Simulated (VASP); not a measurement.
# Ge (Fmmm) in VASP: single point with PBEsol

Aim: the single point of Ge with PBEsol.

Everything below comes from runs of VASP 6.6.1. Logs are shortened: lines on timing, memory, paths and dates and some standing lists are left out, and cuts for length are marked.

## 1. The cell of the first run

Symmetry: Fmmm, No. 69, orthorhombic system. The conventional cell has a = 5.187 Å, b = 5.714 Å, c = 9.943 Å, α = 90.00°, β = 90.00°, γ = 90.00°. Within 3.5 Å of Ge (site symmetry mm2) lie 8 Ge at 2.65 to 3.04 Å. Ge (site symmetry m2m) has 8 Ge at 2.60 to 3.11 Å within 3.4 Å.

## 2. Single point, PBEsol

INCAR

```
PREC = Accurate
ENCUT = 520
EDIFF = 1E-6
ISMEAR = -1
SIGMA = 0.1293
LREAL = Auto
LASPH = T
NELM = 60
ALGO = Normal
ISIF = 2
LWAVE = F
LCHARG = F
GGA = PS
NBANDS = 186
```

KPOINTS

```
Automatic mesh
0
Gamma
  2 2 2
  0.5 0.5 0.5
```

POSCAR

```
Ge
1.0
    0.0000000000     -5.7141090057      5.1870250377
    4.9713426905      2.8570545029      5.1870250377
   -4.9713426905      2.8570545029      5.1870250377
Ge
24
Direct
    0.1666666667      0.4432608610      0.8900724723
    0.5000000000      0.7765941943      0.2234058057
    0.8333333333      0.1099275277      0.5567391390
    0.0000000000      0.7765941943      0.2234058057
    0.3333333333      0.1099275277      0.5567391390
    0.6666666667      0.4432608610      0.8900724723
    0.1666666667      0.8900724723      0.4432608610
    0.5000000000      0.2234058057      0.7765941943
    0.8333333333      0.5567391390      0.1099275277
    0.3333333333      0.5567391390      0.1099275277
    0.6666666667      0.8900724723      0.4432608610
    0.0000000000      0.2234058057      0.7765941943
    0.4851532461      0.7574146156      0.7574146156
    0.8184865795      0.0907479489      0.0907479489
    0.1518199128      0.4240812823      0.4240812823
    0.8481800872      0.5759187177      0.5759187177
    0.1815134205      0.9092520511      0.9092520511
    0.5148467539      0.2425853844      0.2425853844
    0.3481684054      0.5759070359      0.5759070359
    0.6815017387      0.9092403693      0.9092403693
    0.0148350721      0.2425737026      0.2425737026
    0.9851649279      0.7574262974      0.7574262974
    0.3184982613      0.0907596307      0.0907596307
    0.6518315946      0.4240929641      0.4240929641
```

Potentials or basis: VASP PAW PBE potentials, release 64 (Ge_d).

The run is started by

```console
$ cat potpaw_PBE.64/Ge_d/POTCAR > POTCAR
$ mpirun -np 1 vasp_std > vasp.out
```

OUTCAR:

```text
PREC = Accurate
   ENCUT = 520
   EDIFF = 1E-6
   ISMEAR = -1
   LREAL = Auto
   LASPH = T
   NELM = 60
   ISIF = 2
   GGA = PS

 ion  position               nearest neighbor table
   1  0.167  0.443  0.890-  12 2.65  10 2.65  19 2.71  22 2.71   8 2.91   9 2.91
   2  0.500  0.777  0.223-  10 2.65  11 2.65  20 2.71  23 2.71   7 2.91   9 2.91
   3  0.833  0.110  0.557-  12 2.65  11 2.65  24 2.71  21 2.71   8 2.91   7 2.91
   4  0.000  0.777  0.223-   7 2.65   9 2.65  14 2.71  17 2.71  10 2.91  11 2.91
   5  0.333  0.110  0.557-   8 2.65   7 2.65  15 2.71  18 2.71  12 2.91  11 2.91
   6  0.667  0.443  0.890-   8 2.65   9 2.65  16 2.71  13 2.71  12 2.91  10 2.91
   7  0.167  0.890  0.443-   4 2.65   5 2.65  19 2.71  22 2.71   2 2.91   3 2.91
   8  0.500  0.223  0.777-   5 2.65   6 2.65  20 2.71  23 2.71   1 2.91   3 2.91
   9  0.833  0.557  0.110-   4 2.65   6 2.65  24 2.71  21 2.71   2 2.91   1 2.91
  10  0.333  0.557  0.110-   2 2.65   1 2.65  15 2.71  18 2.71   4 2.91   6 2.91
  11  0.667  0.890  0.443-   2 2.65   3 2.65  16 2.71  13 2.71   4 2.91   5 2.91
  12  0.000  0.223  0.777-   1 2.65   3 2.65  14 2.71  17 2.71   5 2.91   6 2.91
  13  0.485  0.757  0.757-  17 2.60  20 2.61  19 2.61  11 2.71   6 2.71
  14  0.818  0.091  0.091-  18 2.60  20 2.61  21 2.61  12 2.71   4 2.71
  15  0.152  0.424  0.424-  16 2.60  19 2.61  21 2.61  10 2.71   5 2.71
  16  0.848  0.576  0.576-  15 2.60  24 2.61  22 2.61  11 2.71   6 2.71
  17  0.182  0.909  0.909-  13 2.60  23 2.61  22 2.61  12 2.71   4 2.71
  18  0.515  0.243  0.243-  14 2.60  23 2.61  24 2.61  10 2.71   5 2.71
  19  0.348  0.576  0.576-  24 2.60  15 2.61  13 2.61   7 2.71   1 2.71
  20  0.682  0.909  0.909-  22 2.60  14 2.61  13 2.61   8 2.71   2 2.71
  21  0.015  0.243  0.243-  23 2.60  14 2.61  15 2.61   9 2.71   3 2.71
  22  0.985  0.757  0.757-  20 2.60  17 2.61  16 2.61   7 2.71   1 2.71
  23  0.318  0.091  0.091-  21 2.60  17 2.61  18 2.61   8 2.71   2 2.71
  24  0.652  0.424  0.424-  19 2.60  16 2.61  18 2.61   9 2.71   3 2.71

  LATTYP: Found a base centered monoclinic cell.
 ALAT       =    11.8436462585
 B/A-ratio  =     0.8394953010
 C/A-ratio  =     0.6515958644
 COS(beta)  =    -0.2315018669

  Lattice vectors:

 A1 = (  -4.9713426905,  -2.8570545029,  -5.1870250377)
 A2 = (   4.9713426905,  -2.8570545029,  -5.1870250377)
 A3 = (   0.0000000000,  -5.7141090057,   5.1870250377)

Analysis of symmetry for initial positions (statically):
=====================================================================
 Subroutine PRICEL returns following result:

  LATTYP: Found a base centered orthorhombic cell.
 ALAT       =     5.7141090046
 B/A-ratio  =     1.7400237505
 C/A-ratio  =     0.9077574534

  Lattice vectors:

 A1 = (  -4.9713426905,  -2.8570545023,   0.0000000005)
 A2 = (   4.9713426905,  -2.8570545023,   0.0000000005)
 A3 = (   0.0000000000,   0.0000000006,   5.1870250382)

   3 primitive cells build up your supercell.

 Routine SETGRP: Setting up the symmetry group for a
 base centered monoclinic supercell.

 Subroutine GETGRP returns: Found  4 space group operations
 (whereof  4 operations were pure point group operations)
 out of a pool of  4 trial point group operations.

The static configuration has the point symmetry C_2h.

Analysis of symmetry for dynamics (positions and initial velocities):
=====================================================================
 Subroutine PRICEL returns following result:

  LATTYP: Found a base centered orthorhombic cell.
 ALAT       =     5.7141090046
 B/A-ratio  =     1.7400237505
 C/A-ratio  =     0.9077574534

  Lattice vectors:

 A1 = (  -4.9713426905,  -2.8570545023,   0.0000000005)
 A2 = (   4.9713426905,  -2.8570545023,   0.0000000005)
 A3 = (   0.0000000000,   0.0000000006,   5.1870250382)

   3 primitive cells build up your supercell.

 Routine SETGRP: Setting up the symmetry group for a
 base centered monoclinic supercell.

 Subroutine GETGRP returns: Found  4 space group operations
 (whereof  4 operations were pure point group operations)
 out of a pool of  4 trial point group operations.

The dynamic configuration has the point symmetry C_2h.

 Subroutine INISYM returns: Found  4 space group operations
 (whereof  4 operations are pure point group operations),
 and found     3 'primitive' translations

----------------------------------------------------------------------------------------

                                     Primitive cell

  volume of cell :     147.3468

[... 25 lines left out ...]
                 6          16
                 7          19
                 8          22

----------------------------------------------------------------------------------------

 KPOINTS: Automatic mesh

Automatic generation of k-mesh.
 Grid dimensions read from file:
 generate k-points for:    2    2    2

 Generating k-lattice:

  Cartesian coordinates                     Fractional coordinates (reciprocal lattice)
     0.000000000 -0.058335137  0.032131456     0.500000000  0.000000000  0.000000000
     0.050288225  0.029167569  0.032131456    -0.000000000  0.500000000 -0.000000000
    -0.050288225  0.029167569  0.032131456    -0.000000000 -0.000000000  0.500000000

  Length of vectors
     0.066598939  0.066423513  0.066423513

  Shift w.r.t. Gamma in fractional coordinates (k-lattice)
     0.500000000  0.500000000  0.500000000

 Subroutine IBZKPT returns following result:
 ===========================================

 Found      3 irreducible k-points:

 Following reciprocal coordinates:
            Coordinates               Weight
  0.250000  0.250000  0.250000      2.000000
 -0.250000  0.250000  0.250000      2.000000
  0.250000 -0.250000  0.250000      4.000000
   k-points           NKPTS =      3   k-points in BZ     NKDIM =      3   number of bands    NBANDS=    186
   number of dos      NEDOS =    301   number of ions     NIONS =     24
   total plane-waves  NPLWV = 216000
   dimension x,y,z NGX =    60 NGY =   60 NGZ =   60
   dimension x,y,z NGXF=   120 NGYF=  120 NGZF=  120
   ions per type =              24
   NGX,Y,Z   is equivalent  to a cutoff of  12.93, 12.90, 12.90 a.u.
   NGXF,Y,Z  is equivalent  to a cutoff of  25.85, 25.80, 25.80 a.u.
 SYSTEM =  unknown system
   PREC   = accura    normal or accurate (medium, high low for compatibility)
   ISTART =      0    job   : 0-new  1-cont  2-samecut
   ICHARG =      2    charge: 1-file 2-atom 10-const
   ISPIN  =      1    spin polarized calculation?
   LNONCOLLINEAR =      F non collinear calculations
   LSORBIT =      F    spin-orbit coupling
   LASPH  =      T    aspherical Exc in radial PAW
   ENCUT  =  520.0 eV  38.22 Ry    6.18 a.u.  14.35 14.38 14.38*2*pi/ulx,y,z
   NELM   =     60;   NELMIN=  2; NELMDL= -5     # of ELM steps
   EDIFF  = 0.1E-05   stopping-criterion for ELM
   LREAL  =      T    real-space projection
   EDIFFG = 0.1E-04   stopping-criterion for IOM
   NSW    =      0    number of steps for IOM
   IBRION =     -1    ionic relax: 0-MD 1-quasi-New 2-CG
   NFREE  =      0    steps in history (QN), initial steepest desc. (CG)
   ISIF   =      2    stress and relaxation
   ISYM   =      2    0-nonsym 1-usesym 2-fastsym
   POTIM  = 0.5000    time-step for ionic-motion
   TEBEG  =    0.0;   TEEND  =   0.0 temperature during run
   PSTRESS=    0.0 pullay stress
   NELECT =     336.0000    total number of electrons
   NUPDOWN=      -1.0000    fix difference up-down
   EMIN   =  10.00;   EMAX   =-10.00  energy-range for DOS
   EFERMI =   0.00;   METHOD = LEGACY
   ISMEAR =    -1;   SIGMA  =   0.13  broadening in eV -4-tet -1-fermi 0-gaus
   EFERMI_NEDOS =   21; number of points for ismear=-14 and -15
   IALGO  =     38    algorithm
   IMIX   =      4    mixing-type and parameters
     AMIX     =   0.40;   BMIX     =  1.00
     AMIX_MAG =   1.60;   BMIX_MAG =  1.00
  volume/ion in A,a.u.               =      18.42       124.29
  Fermi-wavevector in a.u.,A,eV,Ry     =   1.494058  2.823359 30.371032  2.232208
  Thomas-Fermi vector in A             =   2.606379
   LORBIT       =      0    0 simple, 1 ext, 2 COOP (PROOUT), +10 PAW based schemes
   GGA     = PS    functional components
   LHFCALC =     F    Hartree Fock is set to
   AEXX    =    0.0000 exact exchange contribution
   IVDW    =     0    specifies the selected vdW correction
   LEPSILON=     F    determine dielectric tensor
   LRPA    =     F    only Hartree local field effects (RPA)
 non-spin polarized calculation
  energy-cutoff  :      520.00
  volume of cell :      442.04
 maximum number of plane-waves:     11935
 NGX is ok and might be reduce to    60

 number of electron     335.9999689 magnetization

 Free energy of the ion-electron system (eV)
  ---------------------------------------------------
  ext. energy  EPLUGINS =         0.00000000
  ---------------------------------------------------
  free energy    TOTEN  =      -114.34985253 eV

  energy without entropy =     -113.85595571  energy(sigma->0) =     -114.10290412

 E-fermi :   7.0194     XC(G=0): -11.4990

 val. band max:        6.9169979150   @ k =   0.2500   0.2500   0.2500
 cond. band min:       7.0864492751   @ k =  -0.2500   0.2500   0.2500
 fundamental gap:      0.1694513601
 Fermi energy:         7.0193500164

 k-point     1 :       0.2500    0.2500    0.2500
  band No.  band energies     occupation
      1     -17.9577      2.00000
      2     -17.9541      2.00000
      3     -17.9441      2.00000
      4     -17.9419      2.00000
      5     -17.9383      2.00000
      6     -17.9380      2.00000
[... 538 lines left out ...]
    179       8.5921      0.00001
    180       8.5948      0.00001
 [bands above 180 left out]

------------------------ aborting loop because EDIFF is reached ----------------------------------------

  FORCE on cell =-STRESS in cart. coord.  units (eV):
  Direction    XX          YY          ZZ          XY          YZ          ZX
  --------------------------------------------------------------------------------------
  -------------------------------------------------------------------------------------
  Total       -2.0199966     -5.5411237      3.2818585      0.0000000      0.2358911      0.0000000
  in kB       -7.3214888    -20.0838334     11.8951142      0.0000000      0.8549887      0.0000000
  external PRESSURE =      -5.1700693 kB  Pullay stress =       0.0000000 kB

 VOLUME and BASIS-vectors are now :
 -----------------------------------------------------------------------------
  energy-cutoff  :      520.00
  volume of cell :      442.04
      direct lattice vectors                 reciprocal lattice vectors
     0.000000000 -5.714109006  5.187025038     0.000000000 -0.116670275  0.064262912
     4.971342691  2.857054503  5.187025038     0.100576450  0.058335137  0.064262912
    -4.971342691  2.857054503  5.187025038    -0.100576450  0.058335137  0.064262912

 POSITION                                       TOTAL-FORCE (eV/Angst)
 -----------------------------------------------------------------------------------
     -2.22125      2.85705      7.78054         0.168120     -0.000000      0.000000
      2.75009      0.00000      7.78054         0.168120     -0.000000      0.000000
     -2.22125     -2.85705      7.78054         0.168120     -0.000000      0.000000
      2.75009      2.85705      5.18703         0.168113     -0.000000      0.000000
     -2.22125      0.00000      5.18703         0.168113     -0.000000      0.000000
     -2.22125     -0.00000     10.37405         0.168113     -0.000000      0.000000
[... 16 lines left out ...]
      0.00000     -1.30132      2.59360         0.000000      0.036994      0.094347
      0.00000     -1.30132      7.78063         0.000000      0.036994      0.094347
 -----------------------------------------------------------------------------------
    total drift:                                0.000000      0.000000     -0.000000

  FREE ENERGIE OF THE ION-ELECTRON SYSTEM (eV)
  ---------------------------------------------------
  free  energy   TOTEN  =      -114.3498525340 eV

  energy  without entropy=     -113.8559557113  energy(sigma->0) =     -114.10290412
```

Run time: 13 min. Hardware: 1 thread of Intel Xeon (Emerald Rapids), shared host; peak memory 0.58 GiB.

What came out:

```yaml
Free_energy: -114.3499 eV
Pressure: -0.5 GPa
Largest_force: 0.168 eV/Å
Band_gap_on_the_k_mesh: zero (bands 168 and 169 overlap by 0.04 eV)
```

Forces in eV/Å, atoms in the order of the input:
```
Ge   0.168  0.000  0.000
Ge   0.168  0.000  0.000
Ge   0.168  0.000  0.000
Ge   0.168  0.000  0.000
Ge   0.168  0.000  0.000
Ge   0.168  0.000  0.000
Ge  -0.168  0.000  0.000
Ge  -0.168  0.000  0.000
Ge  -0.168  0.000  0.000
Ge  -0.168  0.000  0.000
Ge  -0.168  0.000  0.000
Ge  -0.168  0.000  0.000
Ge   0.000  0.037  0.095
Ge   0.000  0.037  0.095
Ge   0.000  0.037  0.095
Ge   0.000 -0.037 -0.095
Ge   0.000 -0.037 -0.095
Ge   0.000 -0.037 -0.095
Ge   0.000 -0.037 -0.094
Ge   0.000 -0.037 -0.094
Ge   0.000 -0.037 -0.094
Ge   0.000  0.037  0.094
Ge   0.000  0.037  0.094
Ge   0.000  0.037  0.094
```

Levels at points of the mesh, in eV from the Fermi level:
```csv
k point,band 165,band 166,band 167,band 168,band 169,band 170,band 171,band 172
"(0.25, 0.25, 0.25)",-0.29,-0.14,-0.10,0.11,0.11,0.22,0.27,0.37
```

Caveat: the k points lie up to 0.42 Å⁻¹ apart; semilocal functionals underestimate gaps, and a narrow one can read as zero; the PAW data sets were made with another functional, which shifts forces and pressure a little.

The gap in the log of VASP goes by the Fermi energy; the results here count the filled bands.